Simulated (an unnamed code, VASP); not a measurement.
# One calculation of Mn, two programs

```xyz
2
Lattice="0.0000 2.5076 2.5076 2.5076 0.0000 2.5076 2.5076 2.5076 0.0000" Properties=species:S:1:pos:R:3 pbc="T T T"
Mn    0.6269    0.6269    0.6269
Mn    4.3883    4.3883    4.3883
```

Alike in both runs: task single point; functional BLYP; k mesh 12 × 12 × 12; occupations fermi-dirac, width 0.05 eV; collinear spin.

```csv
,VASP,unnamed code
version,VASP 6.6.1,unnamed code
potentials or method,"VASP PAW PBE potentials, release 64 (Mn_pv)","plane waves (420 eV) with PAW, scalar-relativistic"
plane-wave cutoff (eV),520,420
valence electrons in the cell,26,30
```

|  | VASP | unnamed code | unnamed code less VASP |
| --- | --- | --- | --- |
| pressure (GPa) | 8.2 | 7.6 | -0.58 |
| net moment per atom (μB) | 0.00 | 0.00 | 0.000 |
| size of the moment on the site where the two differ most (μB) | 1.67 | 1.53 | -0.137 |

VASP's potentials were made for PBE, not for BLYP. Site moments also hang on the region over which each program counts them. VASP's potentials hold 26 valence electrons a cell and the unnamed code's 30, so a difference there can come from the potentials and not from the codes.
